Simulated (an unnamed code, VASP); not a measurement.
**ZrB in VASP and in the unnamed code**

```xyz
6
Lattice="4.4753 0.0000 0.0000 -2.2377 3.8758 0.0000 0.0000 0.0000 3.7040" Properties=species:S:1:pos:R:3 pbc="T T T"
Zr    0.0000    0.0000    0.0000
Zr    0.0000    2.5838    1.8520
Zr    2.2377    1.2919    1.8520
B     2.2377    0.0000    0.0000
B     1.1188    1.9379    0.0000
B    -1.1188    1.9379    0.0000
```

Change from the starting cell: species swapped into the TlPt type (P6/mmm, No. 191).

Alike in both runs: task relaxation of cell and atoms; functional PBE; k mesh 6 × 6 × 6; occupations gaussian, width 0.1 eV; no spin polarisation.

|  | VASP | unnamed code |
| --- | --- | --- |
| version | VASP 6.6.1 | unnamed code |
| potentials or method | VASP PAW PBE potentials, release 64 (Zr_sv, B), cutoff 600 eV | scalar-relativistic, plane waves, PAW |
| valence electrons in the cell | 45 | 45 |

|  | VASP | unnamed code | unnamed code less VASP |
| --- | --- | --- | --- |
| gap on the k mesh at the Fermi level, each at its own relaxed structure (eV) | none | none | - |
| relaxed volume (Å³/atom) | 14.90 | 14.87 | -0.025 |
| relaxed length of the cell vector where the two differ most in proportion (Å) | 5.214 | 5.207 | -0.0068 |

A gap of «none» marks a metal or a gap that the smearing closes.

Noted on VASP's run: the volume moved by over 15 %.

Cost of the runs:

- unnamed code: 31 s of wall time on 1 thread of an Arm Neoverse V2, started by `dft run input.yaml --threads 1 --pin off --max-ram 2560MiB --backend cpu --events-out ev --progress --plain --runs-dir out`.

Each time is that of a single run on a host shared with other jobs, which can slow it. The unnamed code's time covers its whole relaxation, of 10 steps. The unnamed code was a development build.
